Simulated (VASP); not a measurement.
# TiC (Fm-3m) in VASP: notebook

Runs on TiC. Level: PBEsol. Tasks: single point.

All numbers are computed with VASP 6.6.1; they aren't measurements. Logs are shortened: lines on timing, memory, paths and dates and some standing lists are left out, and cuts for length are marked.

## (1) The cell of the first run

It takes space group Fm-3m (No. 225, cubic). Conventional cell: a = 4.300 Å, b = 4.300 Å, c = 4.300 Å, α = 90.00°, β = 90.00°, γ = 90.00°. Ti (site symmetry m-3m) has 6 C at 2.15 Å within 2.8 Å. C (site symmetry m-3m) has 6 Ti at 2.15 Å within 2.8 Å.

## (2) Single point, PBEsol

File INCAR:

```
SYSTEM = TiC
PREC = Accurate
ENCUT = 600
EDIFF = 1E-6
ISMEAR = 0
SIGMA = 0.1
LREAL = .False.
LASPH = .True.
NELM = 120
ALGO = Normal
ISIF = 2
LWAVE = .False.
LCHARG = .True.
GGA = PS
LELF = .True.
LVHAR = .True.
NBANDS = 15
GGA_COMPAT = .False.
```

File KPOINTS:

```
Automatic mesh
0
Gamma
  8 8 8
  0 0 0
```

File POSCAR:

```
TiC
1.0
    0.0000000000      2.1500000000      2.1500000000
    2.1500000000      0.0000000000      2.1500000000
    2.1500000000      2.1500000000      0.0000000000
Ti C
1 1
Direct
    0.0000000000      0.0000000000      0.0000000000
    0.5000000000      0.5000000000      0.5000000000
```

Potentials or basis: VASP PAW PBE potentials, release 64 (Ti_sv, C).

The run is started by

```
$ cat potpaw_PBE.64/Ti_sv/POTCAR potpaw_PBE.64/C/POTCAR > POTCAR
$ mpirun -np 1 vasp_std > vasp.out
```

OUTCAR:

```text
SYSTEM = TiC
   PREC = Accurate
   ENCUT = 600
   EDIFF = 1E-6
   ISMEAR = 0
   LREAL = .False.
   LASPH = .True.
   NELM = 120
   ISIF = 2
   GGA = PS

 ion  position               nearest neighbor table
   1  0.000  0.000  0.000-   2 2.15   2 2.15   2 2.15   2 2.15   2 2.15   2 2.15
   2  0.500  0.500  0.500-   1 2.15   1 2.15   1 2.15   1 2.15   1 2.15   1 2.15

  LATTYP: Found a face centered cubic cell.
 ALAT       =     4.3000000000

  Lattice vectors:

 A1 = (   0.0000000000,   2.1500000000,   2.1500000000)
 A2 = (   2.1500000000,   0.0000000000,   2.1500000000)
 A3 = (   2.1500000000,   2.1500000000,   0.0000000000)

Analysis of symmetry for initial positions (statically):
=====================================================================
 Subroutine PRICEL returns:
 Original cell was already a primitive cell.

 Routine SETGRP: Setting up the symmetry group for a
 face centered cubic supercell.

 Subroutine GETGRP returns: Found 48 space group operations
 (whereof 48 operations were pure point group operations)
 out of a pool of 48 trial point group operations.

The static configuration has the point symmetry O_h .

Analysis of symmetry for dynamics (positions and initial velocities):
=====================================================================
 Subroutine PRICEL returns:
 Original cell was already a primitive cell.

 Routine SETGRP: Setting up the symmetry group for a
 face centered cubic supercell.

 Subroutine GETGRP returns: Found 48 space group operations
 (whereof 48 operations were pure point group operations)
 out of a pool of 48 trial point group operations.

The dynamic configuration has the point symmetry O_h .

 Subroutine INISYM returns: Found 48 space group operations
 (whereof 48 operations are pure point group operations),
 and found     1 'primitive' translations

----------------------------------------------------------------------------------------

                                     Primitive cell

  volume of cell :      19.8767

  direct lattice vectors                    reciprocal lattice vectors
     0.000000000  2.150000000  2.150000000    -0.232558140  0.232558140  0.232558140
     2.150000000  0.000000000  2.150000000     0.232558140 -0.232558140  0.232558140
     2.150000000  2.150000000  0.000000000     0.232558140  0.232558140 -0.232558140

  length of vectors
     3.040559159  3.040559159  3.040559159     0.402802513  0.402802513  0.402802513

  position of ions in fractional coordinates (direct lattice)
     0.000000000  0.000000000  0.000000000
     0.500000000  0.500000000  0.500000000

  ion indices of the primitive-cell ions
   primitive index   ion index
                 1           1
                 2           2

----------------------------------------------------------------------------------------
[... 87 lines left out ...]
   IALGO  =     38    algorithm
   IMIX   =      4    mixing-type and parameters
     AMIX     =   0.40;   BMIX     =  1.00
     AMIX_MAG =   1.60;   BMIX_MAG =  1.00
  volume/ion in A,a.u.               =       9.94        67.07
  Fermi-wavevector in a.u.,A,eV,Ry     =   1.522882  2.877830 31.554234  2.319171
  Thomas-Fermi vector in A             =   2.631401
   LORBIT       =      0    0 simple, 1 ext, 2 COOP (PROOUT), +10 PAW based schemes
   GGA     = PS    functional components
   LHFCALC =     F    Hartree Fock is set to
   AEXX    =    0.0000 exact exchange contribution
   IVDW    =     0    specifies the selected vdW correction
   LEPSILON=     F    determine dielectric tensor
   LRPA    =     F    only Hartree local field effects (RPA)
 non-spin polarized calculation
 Gauss-broadening in eV      SIGMA  =   0.10
  energy-cutoff  :      600.00
  volume of cell :       19.88
 maximum number of plane-waves:       684
   NGX = 13   NGY = 13   NGZ = 13

 number of electron      16.0000003 magnetization

 Free energy of the ion-electron system (eV)
  ---------------------------------------------------
  ext. energy  EPLUGINS =         0.00000000
  ---------------------------------------------------
  free energy    TOTEN  =       -19.80064330 eV

  energy without entropy =      -19.79880179  energy(sigma->0) =      -19.79972255

 E-fermi :   9.5160     XC(G=0): -12.9733

 val. band max:        9.3263789324   @ k =   0.3750   0.3750   0.0000
 cond. band min:       9.5402462344   @ k =   0.1250   0.1250   0.0000
 fundamental gap:      0.2138673021
 Fermi energy:         9.5160000962

 k-point     1 :       0.0000    0.0000    0.0000
  band No.  band energies     occupation
      1     -46.7078      2.00000
      2     -22.8229      2.00000
      3     -22.8229      2.00000
      4     -22.8229      2.00000
      5      -2.9068      2.00000
      6      10.2300      0.00000
      7      10.2300      0.00000
      8      10.2300      0.00000
      9      11.2954      0.00000
     10      11.2954      0.00000
     11      11.2954      0.00000
     12      11.3318      0.00000
     13      11.3318      0.00000
     14      20.3631      0.00000
[... 401 lines left out ...]
      2     -23.2890      2.00000
      3     -23.0181      2.00000
      4     -22.9228      2.00000
      5       0.3752      2.00000
      6       4.6033      2.00000
      7       6.5038      2.00000
      8       7.0121      2.00000
      9      12.2440      0.00000
     10      12.3983      0.00000
     11      13.4720      0.00000
     12      16.1954      0.00000
     13      16.5916      0.00000
     14      20.6742      0.00000
     15      23.9560      0.00000

 [... further k-points ...]

------------------------ aborting loop because EDIFF is reached ----------------------------------------

  FORCE on cell =-STRESS in cart. coord.  units (eV):
  Direction    XX          YY          ZZ          XY          YZ          ZX
  --------------------------------------------------------------------------------------
  -------------------------------------------------------------------------------------
  Total       -0.1304111     -0.1304111     -0.1304111     -0.0000000     -0.0000000      0.0000000
  in kB      -10.5118673    -10.5118673    -10.5118673     -0.0000000     -0.0000000      0.0000000
  external PRESSURE =     -10.5118673 kB  Pullay stress =       0.0000000 kB

 VOLUME and BASIS-vectors are now :
 -----------------------------------------------------------------------------
  energy-cutoff  :      600.00
  volume of cell :       19.88
      direct lattice vectors                 reciprocal lattice vectors
     0.000000000  2.150000000  2.150000000    -0.232558140  0.232558140  0.232558140
     2.150000000  0.000000000  2.150000000     0.232558140 -0.232558140  0.232558140
     2.150000000  2.150000000  0.000000000     0.232558140  0.232558140 -0.232558140

 POSITION                                       TOTAL-FORCE (eV/Angst)
 -----------------------------------------------------------------------------------
      0.00000      0.00000      0.00000         0.000000     -0.000000     -0.000000
      2.15000      2.15000      2.15000         0.000000      0.000000      0.000000
 -----------------------------------------------------------------------------------
    total drift:                                0.000000     -0.000000     -0.000000

  FREE ENERGIE OF THE ION-ELECTRON SYSTEM (eV)
  ---------------------------------------------------
  free  energy   TOTEN  =       -19.8006433041 eV

  energy  without entropy=      -19.7988017928  energy(sigma->0) =      -19.79972255
```

OSZICAR:

```text
N       E                     dE             d eps       ncg     rms          rms(c)
DAV:   1     0.130372069405E+03    0.13037E+03   -0.88186E+03   870   0.145E+03
DAV:   2    -0.169896809551E+02   -0.14736E+03   -0.13750E+03   940   0.361E+02
DAV:   3    -0.249053378147E+02   -0.79157E+01   -0.77863E+01  1097   0.819E+01
DAV:   4    -0.251666390415E+02   -0.26130E+00   -0.26090E+00  1139   0.135E+01
DAV:   5    -0.251716040402E+02   -0.49650E-02   -0.49642E-02  1050   0.165E+00    0.189E+01
DAV:   6    -0.203600840666E+02    0.48115E+01   -0.11007E+01  1234   0.562E+01    0.662E+00
DAV:   7    -0.198408510129E+02    0.51923E+00   -0.18372E+00  1040   0.194E+01    0.515E+00
DAV:   8    -0.198045304226E+02    0.36321E-01   -0.11429E-01   983   0.428E+00    0.273E+00
DAV:   9    -0.198050931157E+02   -0.56269E-03   -0.73959E-02  1116   0.317E+00    0.905E-01
DAV:  10    -0.198022355392E+02    0.28576E-02   -0.96800E-03  1089   0.144E+00    0.612E-01
DAV:  11    -0.198006718525E+02    0.15637E-02   -0.30238E-03   982   0.800E-01    0.767E-02
DAV:  12    -0.198006500683E+02    0.21784E-04   -0.25517E-04   961   0.183E-01    0.356E-02
DAV:  13    -0.198006436076E+02    0.64606E-05   -0.12091E-05  1080   0.357E-02    0.358E-03
DAV:  14    -0.198006433041E+02    0.30353E-06   -0.66376E-07   719   0.128E-02
   1 F= -.19800643E+02 E0= -.19799723E+02  d E =-.184151E-02
```

It took 9.3 s on 1 thread of Intel Xeon 8481C, shared host; peak memory 0.14 GiB.

What came out:

| Property | Result |
| --- | --- |
| Free energy | -19.8006 eV |
| Pressure | -1.1 GPa |
| Band gap on the k mesh | zero (bands 8 and 9 overlap by 1.08 eV) |

Levels at points of the mesh, in eV from the Fermi level:
```tsv
k point	band 4	band 5	band 6	band 7	band 8	band 9	band 10	band 11	band 12	band 13
(0.00, 0.00, 0.00)	-32.34	-12.42	0.71	0.71	0.71	1.78	1.78	1.78	1.82	1.82
(0.50, 0.00, 0.00)	-32.39	-8.79	-5.93	-2.92	-2.92	3.05	3.05	4.28	8.32	8.47
(0.50, 0.50, 0.00)	-32.52	-10.10	-3.41	-1.69	0.04	0.04	2.86	3.67	3.67	6.11
```

Caveat: the PAW data sets were made with another functional, which shifts forces and pressure a little.

## (3) Single point, PBEsol

This run uses another cell than the first one, of 9.89 Å³/atom.

INCAR is that of step 2.

File KPOINTS:

```
Automatic mesh
0
Gamma
  16 16 16
  0 0 0
```

File POSCAR:

```
TiC
1.0
    0.0000000000      2.1464557933      2.1464557933
    2.1464557933      0.0000000000      2.1464557933
    2.1464557933      2.1464557933      0.0000000000
Ti C
1 1
Direct
    0.0000000000      0.0000000000      0.0000000000
    0.5000000000      0.5000000000      0.5000000000
```

Potentials or basis: VASP PAW PBE potentials, release 64 (Ti_sv, C).

The run is started by

```
$ cat potpaw_PBE.64/Ti_sv/POTCAR potpaw_PBE.64/C/POTCAR > POTCAR
$ mpirun -np 1 vasp_std > vasp.out
```

OUTCAR:

```text
SYSTEM = TiC
   PREC = Accurate
   ENCUT = 600
   EDIFF = 1E-6
   ISMEAR = 0
   LREAL = .False.
   LASPH = .True.
   NELM = 120
   ISIF = 2
   GGA = PS

 ion  position               nearest neighbor table
   1  0.000  0.000  0.000-   2 2.15   2 2.15   2 2.15   2 2.15   2 2.15   2 2.15
   2  0.500  0.500  0.500-   1 2.15   1 2.15   1 2.15   1 2.15   1 2.15   1 2.15

  LATTYP: Found a face centered cubic cell.
 ALAT       =     4.2929115866

  Lattice vectors:

 A1 = (   0.0000000000,   2.1464557933,   2.1464557933)
 A2 = (   2.1464557933,   0.0000000000,   2.1464557933)
 A3 = (   2.1464557933,   2.1464557933,   0.0000000000)

Analysis of symmetry for initial positions (statically):
=====================================================================
 Subroutine PRICEL returns:
 Original cell was already a primitive cell.

 Routine SETGRP: Setting up the symmetry group for a
 face centered cubic supercell.

 Subroutine GETGRP returns: Found 48 space group operations
 (whereof 48 operations were pure point group operations)
 out of a pool of 48 trial point group operations.

The static configuration has the point symmetry O_h .

Analysis of symmetry for dynamics (positions and initial velocities):
=====================================================================
 Subroutine PRICEL returns:
 Original cell was already a primitive cell.

 Routine SETGRP: Setting up the symmetry group for a
 face centered cubic supercell.

 Subroutine GETGRP returns: Found 48 space group operations
 (whereof 48 operations were pure point group operations)
 out of a pool of 48 trial point group operations.

The dynamic configuration has the point symmetry O_h .

 Subroutine INISYM returns: Found 48 space group operations
 (whereof 48 operations are pure point group operations),
 and found     1 'primitive' translations

----------------------------------------------------------------------------------------

[... 116 lines left out ...]
   LORBIT       =      0    0 simple, 1 ext, 2 COOP (PROOUT), +10 PAW based schemes
   GGA     = PS    functional components
   LHFCALC =     F    Hartree Fock is set to
   AEXX    =    0.0000 exact exchange contribution
   IVDW    =     0    specifies the selected vdW correction
   LEPSILON=     F    determine dielectric tensor
   LRPA    =     F    only Hartree local field effects (RPA)
 non-spin polarized calculation
 Gauss-broadening in eV      SIGMA  =   0.10
  energy-cutoff  :      600.00
  volume of cell :       19.78
 maximum number of plane-waves:       684
   NGX = 13   NGY = 13   NGZ = 13

 number of electron      16.0000003 magnetization

 Free energy of the ion-electron system (eV)
  ---------------------------------------------------
  ext. energy  EPLUGINS =         0.00000000
  ---------------------------------------------------
  free energy    TOTEN  =       -19.80274002 eV

  energy without entropy =      -19.80079238  energy(sigma->0) =      -19.80176620

 E-fermi :   9.6075     XC(G=0): -12.9996

 val. band max:        9.5970107727   @ k =   0.1250   0.1250   0.0000
 cond. band min:       9.6087736133   @ k =   0.1250   0.0625   0.0000
 fundamental gap:      0.0117628407
 Fermi energy:         9.6075309356

 k-point     1 :       0.0000    0.0000    0.0000
  band No.  band energies     occupation
      1     -46.6329      2.00000
      2     -22.7452      2.00000
      3     -22.7452      2.00000
      4     -22.7452      2.00000
      5      -2.8732      2.00000
      6      10.2915      0.00000
      7      10.2915      0.00000
      8      10.2915      0.00000
      9      11.3568      0.00000
     10      11.3568      0.00000
     11      11.3568      0.00000
     12      11.4022      0.00000
     13      11.4022      0.00000
     14      20.4942      0.00000
[... 401 lines left out ...]
      2     -22.7981      2.00000
      3     -22.7598      2.00000
      4     -22.7465      2.00000
      5      -2.6302      2.00000
      6       9.3878      1.99812
      7       9.5601      1.49790
      8       9.5937      1.15469
      9      10.4075      0.00000
     10      11.0328      0.00000
     11      11.9556      0.00000
     12      12.5520      0.00000
     13      13.4406      0.00000
     14      20.8932      0.00000
     15      23.7737      0.00000

 [... further k-points ...]
[... 5 lines left out ...]
  --------------------------------------------------------------------------------------
  -------------------------------------------------------------------------------------
  Total        0.0295868      0.0295868      0.0295868     -0.0000000     -0.0000000      0.0000000
  in kB        2.3966984      2.3966984      2.3966984     -0.0000000     -0.0000000      0.0000000
  external PRESSURE =       2.3966984 kB  Pullay stress =       0.0000000 kB

 VOLUME and BASIS-vectors are now :
 -----------------------------------------------------------------------------
  energy-cutoff  :      600.00
  volume of cell :       19.78
      direct lattice vectors                 reciprocal lattice vectors
     0.000000000  2.146455793  2.146455793    -0.232942137  0.232942137  0.232942137
     2.146455793  0.000000000  2.146455793     0.232942137 -0.232942137  0.232942137
     2.146455793  2.146455793  0.000000000     0.232942137  0.232942137 -0.232942137

 POSITION                                       TOTAL-FORCE (eV/Angst)
 -----------------------------------------------------------------------------------
      0.00000      0.00000      0.00000        -0.000000      0.000000     -0.000000
      2.14646      2.14646      2.14646         0.000000     -0.000000      0.000000
 -----------------------------------------------------------------------------------
    total drift:                                0.000000     -0.000000     -0.000000

  FREE ENERGIE OF THE ION-ELECTRON SYSTEM (eV)
  ---------------------------------------------------
  free  energy   TOTEN  =       -19.8027400201 eV

  energy  without entropy=      -19.8007923758  energy(sigma->0) =      -19.80176620
```

Wall time 43 s (1 thread of Intel Xeon 8481C, shared host); peak memory 0.18 GiB.

Results:

- Free energy: -19.8027 eV
- Pressure: 0.2 GPa
- Band gap on the k mesh: zero (bands 8 and 9 overlap by 1.09 eV)

Caveat: the PAW data sets were made with another functional, which shifts forces and pressure a little.

The gap in the log of VASP goes by the Fermi energy; the results here count the filled bands.